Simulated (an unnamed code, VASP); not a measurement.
**GaSb in VASP and in the unnamed code**

```xyz
2
Lattice="0.0383 3.0659 3.0659 3.0659 0.0383 3.0659 3.1042 3.1042 0.0000" Properties=species:S:1:pos:R:3 pbc="T T T"
Ga    0.0000    0.0000    0.0101
Sb    1.5521    1.5521    1.5228
```

Change from the starting cell: shear_xy strain +2.5%.

Alike in both runs: task single point; functional r2SCAN; k mesh 8 × 8 × 8; occupations fermi-dirac, width 0.02 eV; no spin polarisation.

```csv
,VASP,unnamed code
version,VASP 6.6.1,unnamed code
potentials or method,"VASP PAW PBE potentials, release 64 (Ga_d, Sb)","plane waves, PAW"
plane-wave cutoff (eV),520,500
valence electrons in the cell,18,28
```

|  | VASP | unnamed code | unnamed code less VASP |
| --- | --- | --- | --- |
| pressure (GPa) | 0.1 | 0.0 | -0.09 |
| traceless stress, the component that is largest in VASP (GPa) | -1.11 | -1.10 | +0.010 |
| rms of the force components (eV/Å) | 0.003 | 0.002 | -0.0008 |

VASP's potentials were made for PBE, not for r2SCAN. Atom by atom the forces differ by 0.001 eV/Å (rms over components). VASP's potentials hold 18 valence electrons a cell and the unnamed code's 28, so a difference there can come from the potentials and not from the codes.

Neither program's run includes spin-orbit coupling.
